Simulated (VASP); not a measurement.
# CdS (F-43m) in VASP: single point with PBE

Aim: the single point of CdS with PBE.

Everything below comes from runs of VASP 6.6.1. Logs are shortened: lines on timing, memory, paths and dates and some standing lists are left out, and cuts for length are marked.

**1. The cell of the first run**

It takes space group F-43m (No. 216, cubic). The conventional cell has a = 5.927 Å, b = 5.927 Å, c = 5.927 Å, α = 90.00°, β = 90.00°, γ = 90.00°. Within 3.4 Å of Cd (site symmetry -43m) lie 4 S at 2.57 Å. S (site symmetry -43m) has 4 Cd at 2.57 Å within 3.4 Å.

**2. Single point, PBE**

Contents of INCAR:

```
SYSTEM = CdS
ALGO     = Normal         ! electronic algorithm
EDIFF    = 1E-6           ! SCF threshold, eV
ENCUT    = 500            ! plane-wave cutoff, eV
GGA      = PE             ! functional
GGA_COMPAT= .FALSE.      
ISIF     = 2              ! what is computed and relaxed
ISMEAR   = 0              ! smearing method
LASPH    = .TRUE.         ! aspherical terms in the spheres
LCHARG   = .FALSE.        ! write CHGCAR
LREAL    = .FALSE.        ! projectors in reciprocal space
LWAVE    = .FALSE.        ! write WAVECAR
NBANDS   = 16             ! bands
NELM     = 120            ! most SCF steps
PREC     = Accurate       ! precision mode
SIGMA    = 0.02           ! smearing width, eV
```

Contents of KPOINTS:

```
k-points
0
G
  8 8 8
  0 0 0
```

Contents of POSCAR:

```
CdS
1.0
    0.0000000000      2.9634773892      2.9634773892
    2.9634773892      0.0000000000      2.9634773892
    2.9634773892      2.9634773892      0.0000000000
Cd S
1 1
Direct
    0.0000000000      0.0000000000      0.0000000000
    0.2500000000      0.2500000000      0.2500000000
```

Potentials or basis: VASP PAW PBE potentials, release 64 (Cd, S).

On the command line:

```bash
$ cat potpaw_PBE.64/Cd/POTCAR potpaw_PBE.64/S/POTCAR > POTCAR
$ mpirun -np 1 vasp_std > vasp.out
```

OUTCAR:

```text
SYSTEM = CdS
   EDIFF = 1E-6
   ENCUT = 500
   GGA = PE
   ISIF = 2
   ISMEAR = 0
   LASPH = .TRUE.
   LREAL = .FALSE.
   NELM = 120
   PREC = Accurate

 ion  position               nearest neighbor table
   1  0.000  0.000  0.000-   2 2.57   2 2.57   2 2.57   2 2.57
   2  0.250  0.250  0.250-   1 2.57   1 2.57   1 2.57   1 2.57

  LATTYP: Found a face centered cubic cell.
 ALAT       =     5.9269547784

  Lattice vectors:

 A1 = (   0.0000000000,   2.9634773892,   2.9634773892)
 A2 = (   2.9634773892,   0.0000000000,   2.9634773892)
 A3 = (   2.9634773892,   2.9634773892,   0.0000000000)

Analysis of symmetry for initial positions (statically):
=====================================================================
 Subroutine PRICEL returns:
 Original cell was already a primitive cell.

 Routine SETGRP: Setting up the symmetry group for a
 face centered cubic supercell.

 Subroutine GETGRP returns: Found 24 space group operations
 (whereof 24 operations were pure point group operations)
 out of a pool of 48 trial point group operations.

The static configuration has the point symmetry T_d .

Analysis of symmetry for dynamics (positions and initial velocities):
=====================================================================
 Subroutine PRICEL returns:
 Original cell was already a primitive cell.

 Routine SETGRP: Setting up the symmetry group for a
 face centered cubic supercell.

 Subroutine GETGRP returns: Found 24 space group operations
 (whereof 24 operations were pure point group operations)
 out of a pool of 48 trial point group operations.

The dynamic configuration has the point symmetry T_d .

 Subroutine INISYM returns: Found 24 space group operations
 (whereof 24 operations are pure point group operations),
 and found     1 'primitive' translations

----------------------------------------------------------------------------------------

                                     Primitive cell

  volume of cell :      52.0517

  direct lattice vectors                    reciprocal lattice vectors
     0.000000000  2.963477389  2.963477389    -0.168720707  0.168720707  0.168720707
     2.963477389  0.000000000  2.963477389     0.168720707 -0.168720707  0.168720707
     2.963477389  2.963477389  0.000000000     0.168720707  0.168720707 -0.168720707

  length of vectors
     4.190989916  4.190989916  4.190989916     0.292232837  0.292232837  0.292232837

  position of ions in fractional coordinates (direct lattice)
     0.000000000  0.000000000  0.000000000
     0.250000000  0.250000000  0.250000000

  ion indices of the primitive-cell ions
   primitive index   ion index
                 1           1
                 2           2

----------------------------------------------------------------------------------------

 KPOINTS: k-points

Automatic generation of k-mesh.
 Grid dimensions read from file:
 generate k-points for:    8    8    8

 Generating k-lattice:

  Cartesian coordinates                     Fractional coordinates (reciprocal lattice)
    -0.021090088  0.021090088  0.021090088     0.125000000  0.000000000  0.000000000
     0.021090088 -0.021090088  0.021090088     0.000000000  0.125000000  0.000000000
     0.021090088  0.021090088 -0.021090088     0.000000000  0.000000000  0.125000000

  Length of vectors
     0.036529105  0.036529105  0.036529105

  Shift w.r.t. Gamma in fractional coordinates (k-lattice)
     0.000000000  0.000000000  0.000000000

 Subroutine IBZKPT returns following result:
 ===========================================

 Found     29 irreducible k-points:

 Following reciprocal coordinates:
            Coordinates               Weight
  0.000000  0.000000  0.000000      1.000000
  0.125000  0.000000  0.000000      8.000000
  0.250000  0.000000  0.000000      8.000000
  0.375000  0.000000  0.000000      8.000000
  0.500000  0.000000  0.000000      4.000000
  0.125000  0.125000  0.000000      6.000000
[... 16 lines left out ...]
  0.500000  0.250000  0.125000     48.000000
 -0.375000  0.250000  0.125000     24.000000
 [... further k-points ...]
   k-points           NKPTS =     29   k-points in BZ     NKDIM =     29   number of bands    NBANDS=     16
   number of dos      NEDOS =    301   number of ions     NIONS =      2
   total plane-waves  NPLWV =  32768
   dimension x,y,z NGX =    32 NGY =   32 NGZ =   32
   dimension x,y,z NGXF=    64 NGYF=   64 NGZF=   64
   ions per type =               1   1
   NGX,Y,Z   is equivalent  to a cutoff of  12.69, 12.69, 12.69 a.u.
   NGXF,Y,Z  is equivalent  to a cutoff of  25.39, 25.39, 25.39 a.u.
 SYSTEM =  CdS
   PREC   = accura    normal or accurate (medium, high low for compatibility)
   ISTART =      0    job   : 0-new  1-cont  2-samecut
   ICHARG =      2    charge: 1-file 2-atom 10-const
   ISPIN  =      1    spin polarized calculation?
   LNONCOLLINEAR =      F non collinear calculations
   LSORBIT =      F    spin-orbit coupling
   LASPH  =      T    aspherical Exc in radial PAW
   ENCUT  =  500.0 eV  36.75 Ry    6.06 a.u.   7.64  7.64  7.64*2*pi/ulx,y,z
   NELM   =    120;   NELMIN=  2; NELMDL= -5     # of ELM steps
   EDIFF  = 0.1E-05   stopping-criterion for ELM
   LREAL  =      F    real-space projection
   EDIFFG = 0.1E-04   stopping-criterion for IOM
   NSW    =      0    number of steps for IOM
   IBRION =     -1    ionic relax: 0-MD 1-quasi-New 2-CG
   NFREE  =      0    steps in history (QN), initial steepest desc. (CG)
   ISIF   =      2    stress and relaxation
   ISYM   =      2    0-nonsym 1-usesym 2-fastsym
   POTIM  = 0.5000    time-step for ionic-motion
   TEBEG  =    0.0;   TEEND  =   0.0 temperature during run
   PSTRESS=    0.0 pullay stress
   NELECT =      18.0000    total number of electrons
   NUPDOWN=      -1.0000    fix difference up-down
   EMIN   =  10.00;   EMAX   =-10.00  energy-range for DOS
   EFERMI =   0.00;   METHOD = LEGACY
   ISMEAR =     0;   SIGMA  =   0.02  broadening in eV -4-tet -1-fermi 0-gaus
   EFERMI_NEDOS =   21; number of points for ismear=-14 and -15
   IALGO  =     38    algorithm
   IMIX   =      4    mixing-type and parameters
     AMIX     =   0.40;   BMIX     =  1.00
     AMIX_MAG =   1.60;   BMIX_MAG =  1.00
  volume/ion in A,a.u.               =      26.03       175.63
  Fermi-wavevector in a.u.,A,eV,Ry     =   1.149090  2.171465 17.965240  1.320408
  Thomas-Fermi vector in A             =   2.285762
   LORBIT       =      0    0 simple, 1 ext, 2 COOP (PROOUT), +10 PAW based schemes
   GGA     = PE    functional components
   LHFCALC =     F    Hartree Fock is set to
   AEXX    =    0.0000 exact exchange contribution
   IVDW    =     0    specifies the selected vdW correction
   LEPSILON=     F    determine dielectric tensor
   LRPA    =     F    only Hartree local field effects (RPA)
 non-spin polarized calculation
 Gauss-broadening in eV      SIGMA  =   0.02
  energy-cutoff  :      500.00
  volume of cell :       52.05
 maximum number of plane-waves:      1363
   NGX = 15   NGY = 15   NGZ = 15

 number of electron      18.0000001 magnetization

 Free energy of the ion-electron system (eV)
  ---------------------------------------------------
  ext. energy  EPLUGINS =         0.00000000
  ---------------------------------------------------
  free energy    TOTEN  =        -6.14712733 eV

  energy without entropy =       -6.14712733  energy(sigma->0) =       -6.14712733

 E-fermi :   1.0598     XC(G=0):  -8.9271

 val. band max:        0.9160633566   @ k =   0.0000   0.0000   0.0000
 cond. band min:       1.9591561521   @ k =   0.0000   0.0000   0.0000
 fundamental gap:      1.0430927955
 Fermi energy:         1.0597725694

 k-point     1 :       0.0000    0.0000    0.0000
  band No.  band energies     occupation
      1     -11.1714      2.00000
      2      -6.6516      2.00000
      3      -6.6516      2.00000
      4      -6.6516      2.00000
      5      -6.2346      2.00000
      6      -6.2346      2.00000
[... 8 lines left out ...]
     15      12.3214      0.00000
     16      12.3214      0.00000

 k-point     2 :       0.1250    0.0000    0.0000
  band No.  band energies     occupation
      1     -11.1156      2.00000
      2      -6.6319      2.00000
      3      -6.6319      2.00000
      4      -6.6000      2.00000
      5      -6.2354      2.00000
      6      -6.2354      2.00000
[... 8 lines left out ...]
     15      11.7430      0.00000
     16      12.7110      0.00000

 k-point     3 :       0.2500    0.0000    0.0000
  band No.  band energies     occupation
      1     -10.9803      2.00000
      2      -6.5890      2.00000
      3      -6.5890      2.00000
      4      -6.4207      2.00000
      5      -6.2306      2.00000
      6      -6.2306      2.00000
[... 8 lines left out ...]
     15      11.5104      0.00000
     16      12.1283      0.00000

 k-point     4 :       0.3750    0.0000    0.0000
  band No.  band energies     occupation
      1     -10.8452      2.00000
      2      -6.5560      2.00000
      3      -6.5560      2.00000
      4      -6.2133      2.00000
      5      -6.2133      2.00000
      6      -6.1076      2.00000
[... 8 lines left out ...]
     15      12.3285      0.00000
     16      12.3285      0.00000

 k-point     5 :       0.5000    0.0000    0.0000
  band No.  band energies     occupation
      1     -10.7896      2.00000
      2      -6.5458      2.00000
      3      -6.5458      2.00000
      4      -6.2017      2.00000
      5      -6.2017      2.00000
      6      -5.8953      2.00000
[... 8 lines left out ...]
     15      13.3551      0.00000
     16      13.3551      0.00000

 k-point     6 :       0.1250    0.1250    0.0000
  band No.  band energies     occupation
      1     -11.0971      2.00000
      2      -6.6127      2.00000
      3      -6.6127      2.00000
      4      -6.6080      2.00000
      5      -6.2482      2.00000
      6      -6.2236      2.00000
[... 8 lines left out ...]
     15      12.4276      0.00000
     16      13.2748      0.00000
[... 267 lines left out ...]
 k-point    21 :       0.5000    0.5000    0.0000
  band No.  band energies     occupation
      1     -10.6716      2.00000
      2      -6.4530      2.00000
      3      -6.3478      2.00000
      4      -6.3478      2.00000
      5      -6.1592      2.00000
      6      -5.8344      2.00000
[... 8 lines left out ...]
     15      13.2619      0.00000
     16      14.2899      0.00000

 k-point    22 :       0.3750    0.2500    0.1250
  band No.  band energies     occupation
      1     -10.8810      2.00000
      2      -6.5421      2.00000
      3      -6.5198      2.00000
      4      -6.3642      2.00000
      5      -6.2245      2.00000
      6      -6.1782      2.00000
[... 8 lines left out ...]
     15      12.8207      0.00000
     16      14.6119      0.00000

 k-point    23 :       0.5000    0.2500    0.1250
  band No.  band energies     occupation
      1     -10.7748      2.00000
      2      -6.5110      2.00000
      3      -6.4886      2.00000
      4      -6.2874      2.00000
      5      -6.2048      2.00000
      6      -5.9635      2.00000
[... 8 lines left out ...]
     15      13.5270      0.00000
     16      13.8878      0.00000

 k-point    24 :      -0.3750    0.2500    0.1250
  band No.  band energies     occupation
      1     -10.7314      2.00000
      2      -6.5065      2.00000
      3      -6.4741      2.00000
      4      -6.2551      2.00000
      5      -6.2108      2.00000
      6      -5.7950      2.00000
[... 8 lines left out ...]
     15      13.0857      0.00000
     16      13.9285      0.00000

 [... further k-points ...]

------------------------ aborting loop because EDIFF is reached ----------------------------------------

  FORCE on cell =-STRESS in cart. coord.  units (eV):
  Direction    XX          YY          ZZ          XY          YZ          ZX
  --------------------------------------------------------------------------------------
  -------------------------------------------------------------------------------------
  Total        0.0893761      0.0893761      0.0893761      0.0000000      0.0000000     -0.0000000
  in kB        2.7510423      2.7510423      2.7510423      0.0000000      0.0000000     -0.0000000
  external PRESSURE =       2.7510423 kB  Pullay stress =       0.0000000 kB

 VOLUME and BASIS-vectors are now :
 -----------------------------------------------------------------------------
  energy-cutoff  :      500.00
  volume of cell :       52.05
      direct lattice vectors                 reciprocal lattice vectors
     0.000000000  2.963477389  2.963477389    -0.168720707  0.168720707  0.168720707
     2.963477389  0.000000000  2.963477389     0.168720707 -0.168720707  0.168720707
     2.963477389  2.963477389  0.000000000     0.168720707  0.168720707 -0.168720707

 POSITION                                       TOTAL-FORCE (eV/Angst)
 -----------------------------------------------------------------------------------
      0.00000      0.00000      0.00000         0.000000      0.000000      0.000000
      1.48174      1.48174      1.48174        -0.000000     -0.000000     -0.000000
 -----------------------------------------------------------------------------------
    total drift:                               -0.000000     -0.000000      0.000000

  FREE ENERGIE OF THE ION-ELECTRON SYSTEM (eV)
  ---------------------------------------------------
  free  energy   TOTEN  =        -6.1471273327 eV

  energy  without entropy=       -6.1471273327  energy(sigma->0) =       -6.14712733
```

It took 33 s on 1 thread of Intel Xeon 8259CL, shared host; peak memory 0.18 GiB.

What came out:

```
Free energy            : -6.1471 eV
Pressure               : 0.3 GPa
Band gap on the k mesh : 1.04 eV
```
